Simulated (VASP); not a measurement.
# CuO (Cc) in VASP: a series of runs, part 2 of 2

VASP 6.6.1.

## 3. Single point, BLYP

This run uses another cell than the first one, of 10.57 Å³/atom.

Input file INCAR:

```
PREC = Accurate ; ENCUT = 820
EDIFF = 1E-6 ; ISMEAR = -1
SIGMA = 0.05 ; LREAL = False
LASPH = True ; NELM = 120
ALGO = Normal ; ISIF = 2
LWAVE = False ; LCHARG = False
GGA = B5 ; ALDAX = 1.0
AGGAX = 1.0 ; AGGAC = 1.0
ALDAC = 0.0 ; NBANDS = 33
GGA_COMPAT = False
```

Input file KPOINTS:

```
regular mesh
0
Gamma
  10 10 5
```

Input file POSCAR:

```
CuO
1.0
    2.3755039530     -1.7359471401      0.0000000000
    2.3755039530      1.7359471401      0.0000000000
   -0.8718742338      0.0000000000      5.1260186872
Cu O
2 2
Direct
    0.0032000000      0.4968000000      0.0000000000
    0.4968000000      0.0032000000      0.5000000000
    0.5714000000      0.4056000000      0.2537000000
    0.4056000000      0.5714000000      0.7537000000
```

Potentials or basis: VASP PAW PBE potentials, release 64 (Cu_sv_GW, O).

Started as:

```sh
$ cat potpaw_PBE.64/Cu_sv_GW/POTCAR potpaw_PBE.64/O/POTCAR > POTCAR
$ mpirun -np 1 vasp_std > vasp.out
```

It took 6.5 min on 1 thread of Intel Xeon Platinum 8259CL at 2.50GHz (Skylake/Cascade Lake), shared host; peak memory 0.47 GiB.

The run converged. Its results:

```yaml
Free_energy: -18.1206 eV
Pressure: 4.7 GPa
Largest_force: 0.718 eV/Å
Band_gap_on_the_k_mesh: zero (bands 25 and 26 overlap by 0.59 eV)
```

Forces on the atoms (eV/Å):
```
Cu  -0.581  0.311  0.222
Cu  -0.581 -0.311  0.222
O    0.581  0.358 -0.222
O    0.581 -0.358 -0.222
```

Stress tensor (GPa, compression positive):
```
 4.13  0.00 -0.96
 0.00  6.48  0.00
-0.96  0.00  3.36
```

Levels at points of the mesh, in eV from the Fermi level:
| k point | band 23 | band 24 | band 25 | band 26 | band 27 | band 28 |
| --- | --- | --- | --- | --- | --- | --- |
| (0.00, 0.00, 0.00) | -2.07 | -1.64 | 0.20 | 0.87 | 1.69 | 6.26 |
| (0.50, 0.00, 0.00) | -1.45 | -1.37 | -0.03 | 0.29 | 4.99 | 6.26 |
| (0.50, 0.50, 0.00) | -1.63 | -1.22 | -0.66 | 1.01 | 3.66 | 6.89 |

Caveat: the cell stands under pressure; the PAW data sets were made with another functional, which shifts forces and pressure a little; semilocal functionals often make such compounds metallic where correlation or magnetic order opens a gap, which also shifts bond lengths.

## 4. Single point, LDA

This run uses another cell than the first one, of 10.37 Å³/atom.

Input file INCAR:

```
SYSTEM = CuO
ALGO = Normal ; EDIFF = 1E-6
ENCUT = 820 ; GGA_COMPAT = .False.
ISIF = 2 ; ISMEAR = -1
LASPH = .True. ; LCHARG = .True.
LELF = .True. ; LREAL = .False.
LVHAR = .True. ; LWAVE = .False.
NBANDS = 33 ; NELM = 120
PREC = Accurate ; SIGMA = 0.05
```

Input file KPOINTS:

```
k-points
0
Gamma
  10 10 5
  0 0 0
```

Input file POSCAR:

```
CuO
1.0
    2.3601776944     -1.7247471694      0.0000000000
    2.3601776944      1.7247471694      0.0000000000
   -0.8662490821      0.0000000000      5.0929466782
Cu O
2 2
Direct
    0.0032000000      0.4968000000      0.0000000000
    0.4968000000      0.0032000000      0.5000000000
    0.5714000000      0.4056000000      0.2537000000
    0.4056000000      0.5714000000      0.7537000000
```

Potentials or basis: VASP PAW LDA potentials, release 64 (Cu_sv_GW, O).

Started as:

```sh
$ cat potpaw_LDA.64/Cu_sv_GW/POTCAR potpaw_LDA.64/O/POTCAR > POTCAR
$ mpirun -np 1 vasp_std > vasp.out
```

OUTCAR:

```text
SYSTEM = CuO
   EDIFF = 1E-6
   ENCUT = 820
   ISIF = 2
   ISMEAR = -1
   LASPH = .True.
   LREAL = .False.
   NELM = 120
   PREC = Accurate

 ion  position               nearest neighbor table
   1  0.003  0.497  0.000-   4 1.92   3 1.95   4 1.99   3 2.03
   2  0.497  0.003  0.500-   3 1.92   4 1.95   3 1.99   4 2.03
   3  0.571  0.406  0.254-   2 1.92   1 1.95   2 1.99   1 2.03
   4  0.406  0.571  0.754-   1 1.92   2 1.95   1 1.99   2 2.03

  LATTYP: Found a base centered monoclinic cell.
 ALAT       =     4.7203553888
 B/A-ratio  =     0.7307700490
 C/A-ratio  =     1.0944283419
[... 1064 lines left out ...]
  --------------------------------------------------------------------------------------
  -------------------------------------------------------------------------------------
  Total       -3.5952897     -2.2549077     -4.1403453      0.0000000      0.0000000      0.0458896
  in kB     -138.9233352    -87.1304760   -159.9844903      0.0000000      0.0000000      1.7731912
  external PRESSURE =    -128.6794338 kB  Pullay stress =       0.0000000 kB

 VOLUME and BASIS-vectors are now :
 -----------------------------------------------------------------------------
  energy-cutoff  :      820.00
  volume of cell :       41.46
      direct lattice vectors                 reciprocal lattice vectors
     2.360177694 -1.724747169  0.000000000     0.211848456 -0.289897562  0.036032879
     2.360177694  1.724747169  0.000000000     0.211848456  0.289897562  0.036032879
    -0.866249082  0.000000000  5.092946678     0.000000000  0.000000000  0.196349984

 POSITION                                       TOTAL-FORCE (eV/Angst)
 -----------------------------------------------------------------------------------
      1.18009      0.85134      0.00000        -0.536395      0.269957      0.198091
      0.74696     -0.85134      2.54647        -0.536395     -0.269957      0.198091
      2.08613     -0.28596      1.29208         0.536395      0.544411     -0.198091
      1.65300      0.28596      3.83855         0.536395     -0.544411     -0.198091
 -----------------------------------------------------------------------------------
    total drift:                               -0.001318      0.000000      0.000627

  FREE ENERGIE OF THE ION-ELECTRON SYSTEM (eV)
  ---------------------------------------------------
  free  energy   TOTEN  =       -23.3768259453 eV

  energy  without entropy=      -23.3573205406  energy(sigma->0) =      -23.36707324
```

It took 8.2 min on 1 thread of AMD EPYC 7R43 (Zen 3), shared host; peak memory 0.39 GiB.

Results:

```
Free energy            : -23.3768 eV
Pressure               : -12.9 GPa
Largest force          : 0.790 eV/Å
Band gap on the k mesh : zero (bands 25 and 26 overlap by 0.60 eV)
```

Forces on the atoms (eV/Å):
```
Cu  -0.536  0.270  0.198
Cu  -0.536 -0.270  0.198
O    0.536  0.544 -0.198
O    0.536 -0.544 -0.198
```

Stress tensor (GPa, compression positive):
```
-13.89   0.00   0.18
  0.00  -8.71   0.00
  0.18   0.00 -16.00
```

Levels at points of the mesh, in eV from the Fermi level:
```tsv
k point	band 23	band 24	band 25	band 26	band 27	band 28
(0.00, 0.00, 0.00)	-2.07	-1.58	0.23	0.90	1.62	5.91
(0.50, 0.00, 0.00)	-1.43	-1.34	-0.04	0.29	4.74	6.11
(0.50, 0.50, 0.00)	-1.66	-1.17	-0.62	1.05	3.29	6.79
```

Caveat: the stress differs along the axes, from -16 to -9 GPa; semilocal functionals often make such compounds metallic where correlation or magnetic order opens a gap, which also shifts bond lengths.

## 5. Single point, BLYP

This run uses another cell than the first one, of 10.16 Å³/atom.

Input file INCAR:

```
PREC = Accurate
ENCUT = 1340
EDIFF = 1E-6
ISMEAR = -1
SIGMA = 0.05
LREAL = F
LASPH = T
NELM = 120
ALGO = Normal
ISIF = 2
LWAVE = F
LCHARG = F
GGA = B5
ALDAX = 1.0
AGGAX = 1.0
AGGAC = 1.0
ALDAC = 0.0
NBANDS = 33
GGA_COMPAT = F
```

Input file KPOINTS:

```
Automatic mesh
0
Gamma
  6 6 3
```

Input file POSCAR:

```
CuO
1.0
    2.3446497600     -1.7133998200      0.0000000000
    2.3446497600      1.7133998200      0.0000000000
   -0.8605499100      0.0000000000      5.0594394800
Cu O
2 2
Direct
    0.0032000000      0.4968000000      0.0000000000
    0.4968000000      0.0032000000      0.5000000000
    0.5714000000      0.4056000000      0.2537000000
    0.4056000000      0.5714000000      0.7537000000
```

Potentials or basis: VASP PAW PBE potentials, release 64 (Cu_sv_GW, O_h).

Started as:

```sh
$ cat potpaw_PBE.64/Cu_sv_GW/POTCAR potpaw_PBE.64/O_h/POTCAR > POTCAR
$ mpirun -np 1 vasp_std > vasp.out
```

It took 2.1 min on 1 thread of Intel Xeon 6975P-C (Granite Rapids), shared host; peak memory 0.39 GiB.

The run converged. Its results:

| Quantity | Value |
| --- | --- |
| Free energy | -18.0208 eV |
| Pressure | 12.6 GPa |
| Largest force | 0.787 eV/Å |
| Band gap on the k mesh | zero (bands 25 and 26 overlap by 0.46 eV) |

Forces in eV/Å, atoms in the order of the input:
```
Cu  -0.640  0.377  0.260
Cu  -0.640 -0.377  0.260
O    0.640  0.245 -0.260
O    0.640 -0.245 -0.260
```

Stress tensor (GPa, compression positive):
```
12.21  0.00 -2.00
 0.00 12.88  0.00
-2.00  0.00 12.77
```

Levels at points of the mesh, in eV from the Fermi level:
| k point | band 22 | band 23 | band 24 | band 25 | band 26 | band 27 | band 28 | band 29 |
| --- | --- | --- | --- | --- | --- | --- | --- | --- |
| (0.00, 0.00, 0.00) | -2.31 | -2.22 | -1.75 | 0.18 | 0.88 | 1.81 | 6.28 | 8.12 |
| (0.50, 0.00, 0.00) | -1.67 | -1.56 | -1.47 | -0.05 | 0.26 | 4.96 | 6.41 | 6.94 |
| (0.50, 0.50, 0.00) | -2.19 | -1.70 | -1.31 | -0.72 | 1.03 | 3.54 | 7.02 | 8.57 |

Caveat: the k points lie up to 0.41 Å⁻¹ apart; semilocal functionals underestimate gaps, and a narrow one can read as zero; the PAW data sets were made with another functional, which shifts forces and pressure a little; semilocal functionals often make such compounds metallic where correlation or magnetic order opens a gap, which also shifts bond lengths. With open d or f shells a metallic result of BLYP can be an artefact of self-interaction; +U or a hybrid may open a gap.

## 6. Overview

```tsv
level	potentials or basis	cell	k mesh	cutoff (eV)	gap on the mesh (eV)	pressure (GPa)	largest force (eV/Å)
LDA	VASP PAW LDA potentials, release 64 (Cu_sv_GW, O)	a = 2.845, b = 2.845, c = 5.027 Å, angles 97.8, 97.8, 72.3°, 4 atoms	10 × 10 × 5	820	none	2.0	0.89
BLYP	VASP PAW PBE potentials, release 64 (Cu_sv_GW, O)	a = 2.942, b = 2.942, c = 5.200 Å, angles 97.8, 97.8, 72.3°, 4 atoms	10 × 10 × 5	820	none	4.7	0.72
LDA	VASP PAW LDA potentials, release 64 (Cu_sv_GW, O)	a = 2.923, b = 2.923, c = 5.166 Å, angles 97.8, 97.8, 72.3°, 4 atoms	10 × 10 × 5	820	none	-12.9	0.79
BLYP	VASP PAW PBE potentials, release 64 (Cu_sv_GW, O_h)	a = 2.904, b = 2.904, c = 5.132 Å, angles 97.8, 97.8, 72.3°, 4 atoms	6 × 6 × 3	1340	none	12.6	0.79
```

Alike in all rows: task single point; no spin polarisation; smearing fermi-dirac 0.05 eV.

Caveats: some runs use coarse meshes; semilocal functionals often make such compounds metallic where correlation or magnetic order opens a gap, which also shifts bond lengths; the PAW data sets were made with another functional, which shifts forces and pressure a little (at least some runs); the cell stands under pressure (at least some runs); the stress differs along the axes, from -16 to -9 GPa (at least some runs); semilocal functionals underestimate gaps, and a narrow one can read as zero (at least some runs).

Total energies depend on the potentials used, so only differences within one code and one set of settings carry meaning.
